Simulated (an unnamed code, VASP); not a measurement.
One calculation of MgO, two programs

```
Mg O
1.0
     2.93802    0.00000    0.00000
    -1.46901    2.54440    0.00000
     0.00000    0.00000    2.67968
Mg O
1 1
Direct
  0.00000 0.00000 0.00000
  0.33333 0.66667 0.50000
```

Alike in both runs: functional PBE-based screened hybrid with a share of 0.25 of exact exchange and HFSCREEN = 0.3; k mesh 5 × 5 × 5; occupations fermi-dirac, width 0.05 eV; no spin polarisation.

```csv
,VASP,unnamed code
version,VASP 6.6.1,unnamed code
potentials or method,"VASP PAW PBE potentials, release 64 (Mg, O)",unnamed-code PAW
plane-wave cutoff (eV),520,420
valence electrons in the cell,8,16
task,single point,band structure
```

The unnamed code gave:

| Property | Result |
| --- | --- |
| gap on the k mesh at the Fermi level (eV) | 4.38 |
| least direct gap on the mesh (eV) | 4.79 |
| pressure (GPa) | -5.5 |
| traceless stress, the component that is largest in VASP (GPa) | -0.91 |

Problem. What did VASP give for the same quantities?

Solution. gap on the k mesh at the Fermi level (eV): 4.33; least direct gap on the mesh (eV): 4.75; pressure (GPa): -5.8; traceless stress, the component that is largest in VASP (GPa): -0.95.

VASP's potentials were made for PBE, not for PBE-based screened hybrid. VASP's potentials hold 8 valence electrons a cell and the unnamed code's 16, so a difference there can come from the potentials and not from the codes.

The k mesh is coarse, so the values compare programs but aren't converged.

Time and hardware:

- unnamed code: 38 s of wall time on 1 NVIDIA H100 GPU, with 2 threads of an AMD EPYC 7R13 (Zen 3).

Each time is that of a single run on a shared host, so it is rough. A run may also have computed things that aren't shown. The unnamed code was a development build. These times show the scale of the cost.
